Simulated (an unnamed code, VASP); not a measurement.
**InSbO2: VASP beside the unnamed code**

```xyz
8
Lattice="3.3389 0.0000 0.0000 -1.6695 2.8916 0.0000 0.0000 0.0000 13.5856" Properties=species:S:1:pos:R:3 pbc="T T T"
In    0.0000    0.0000    0.0000
In    0.0000    0.0000    6.7928
Sb    0.0000    1.9277    3.3964
Sb    1.6695    0.9639   10.1892
O     0.0000    1.9277    1.1013
O     1.6695    0.9639    7.8941
O     0.0000    1.9277    5.6915
O     1.6695    0.9639   12.4843
```

Change from the starting cell: species swapped into the ScAuO2 type (P6_3/mmc, No. 194).

Alike in both runs: task relaxation of cell and atoms; functional PBE; k mesh 12 × 12 × 4; occupations gaussian, width 0.1 eV; no spin polarisation.

|  | VASP | unnamed code |
| --- | --- | --- |
| version | VASP 6.6.1 | unnamed code |
| potentials or method | VASP PAW PBE potentials, release 64 (In_d, Sb, O), cutoff 600 eV | scalar-relativistic, plane waves, PAW |
| valence electrons in the cell | 60 | 80 |

The unnamed code gave:

```
gap on the k mesh at the Fermi level, each at its own relaxed structure (eV) : none
relaxed volume (Å³/atom)                                                     : 16.56
relaxed cell length with the largest relative difference (Å)                 : 13.631
```

Task: Estimate VASP's values.

Result: gap on the k mesh at the Fermi level, each at its own relaxed structure (eV): none; relaxed volume (Å³/atom): 16.54; relaxed cell length with the largest relative difference (Å): 13.609.

A gap of «none» marks a metal or a gap that the smearing closes. VASP's potentials hold 60 valence electrons a cell and the unnamed code's 80, so a difference there can come from the potentials and not from the codes.

Spin-orbit coupling is off throughout.

Time and hardware:

|  | VASP | unnamed code |
| --- | --- | --- |
| wall time | not given | 40 s |
| run on | 1 core | 1 thread |
| processor | Intel Xeon 6975P-C (Granite Rapids) | AMD EPYC 9R45 (Zen 5) |
| launch command | `mpirun -np 1 vasp_std > vasp.out` | `dft run input.yaml --threads 1 --pin off --max-ram 2560MiB --backend cpu --events-out ev --progress --plain --runs-dir out` |

Each time is that of a single run on a host shared with other jobs, which can slow it. The unnamed code's time covers its whole relaxation, of 6 steps. The unnamed code was a development build.
